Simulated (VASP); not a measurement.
# TePdS: single point with PBEsol

System: TePdS, a slab with vacuum.

```xyz
3
Lattice="3.7416 0.0000 0.0000 -1.8708 3.2404 0.0000 0.0000 0.0000 30.1799" Properties=species:S:1:pos:R:3 pbc="T T T"
Pd    0.0000    0.0000    9.0947
S     0.0000    2.1602   10.2504
Te    1.8708    1.0801    7.6549
```

```json
{
  "Program": "VASP 6.6.1",
  "Task": "single point",
  "Functional": "PBEsol",
  "Potentials or basis": "VASP PAW PBE potentials, release 64 (Pd, S, Te)",
  "Cutoff": "520 eV",
  "k mesh": "12 × 12 × 1",
  "Occupations": "fermi-dirac, width 0.02 eV",
  "Spin": "no spin polarisation",
  "Dipole correction": "yes",
  "Further INCAR settings": "ALGO = Normal; EDIFF = 1e-06; NBANDS = 18"
}
```

```yaml
Largest_force: 0.015 eV/Å
Band_gap_on_the_k_mesh: 0.37 eV (least direct gap 0.95 eV)
```

Forces on the atoms (eV/Å):
```
Pd   0.000  0.000  0.006
S    0.000  0.000 -0.015
Te   0.000  0.000  0.010
```

Levels at points of the mesh, in eV from the valence-band top:
```csv
k point,band 8,band 9,band 10,band 11,band 12,band 13,band 14,band 15
"(0.00, 0.00, 0.00)",-1.86,-0.55,0.00,0.00,2.33,2.33,4.04,4.83
"(0.50, 0.00, 0.00)",-2.97,-2.44,-1.96,-1.44,1.48,1.93,4.44,5.60
```

It took 2.7 min on 1 thread of Intel(R) Xeon(R) 6975P-C (Granite Rapids), on a shared host, peak memory 0.51 GiB.

Caveat: the PAW data sets were made with another functional, which shifts forces and pressure a little; spin-orbit coupling is left out, which moves the levels of the heavy elements.
